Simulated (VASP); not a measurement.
Input of a VASP 6.6.1 run:

Contents of INCAR:

```
PREC = Accurate ; ENCUT = 520
EDIFF = 1E-7 ; ISMEAR = 0
SIGMA = 0.02 ; LREAL = False
LASPH = True ; NELM = 100
ALGO = Normal ; ISIF = 2
LWAVE = False ; LCHARG = False
LDIPOL = True ; IDIPOL = 3
DIPOL = 0.5 0.5 0.500 ; GGA = PE
IVDW = 12 ; IBRION = 2
NSW = 60 ; EDIFFG = -0.01
```

File KPOINTS:

```
regular mesh
0
Gamma
  12 12 1
```

The input POSCAR:

```
WS2
1.0
    3.3809215560      0.0000000000      0.0000000000
   -1.6904607780      2.9279639557      0.0000000000
    0.0000000000      0.0000000000     32.2905332550
S W
2 1
Direct
    0.3333333333      0.6666666667      0.4512023243
    0.3333333333      0.6666666667      0.5488105803
    0.6666666667      0.3333333333      0.5000058761
```

Potentials or basis: VASP PAW PBE potentials, release 64 (S, W_sv).

Run with:

```bash
$ cat potpaw_PBE.64/S/POTCAR potpaw_PBE.64/W_sv/POTCAR > POTCAR
$ mpirun -np 1 vasp_std > vasp.out
```

Problem. What does it give for the energy gained by relaxing?

Solution. 29.8 meV/atom.

Problem. Estimate the dispersion energy per atom.

Solution. -0.272 eV.

Problem. Predict the band gap on the k mesh.

Solution. 0.52 eV (least direct gap 1.19 eV).

Final structure:
```xyz
3
Lattice="3.3809 0.0000 0.0000 -1.6905 2.9280 0.0000 0.0000 0.0000 32.2905" Properties=species:S:1:pos:R:3 pbc="T T T"
S     0.0000    1.9520   14.6406
S     0.0000    1.9520   17.6503
W     1.6905    0.9760   16.1455
```

Caveat: the cell differs from its parent crystal (biaxial strain +0.070); spin-orbit coupling is left out, which moves the levels of the heavy elements.

The PBE+D3(BJ) relaxation behind this (3 atoms in its input) took 11 min of wall time on one MPI rank of virtual AMD Turin. The host was shared, so the time is rough.
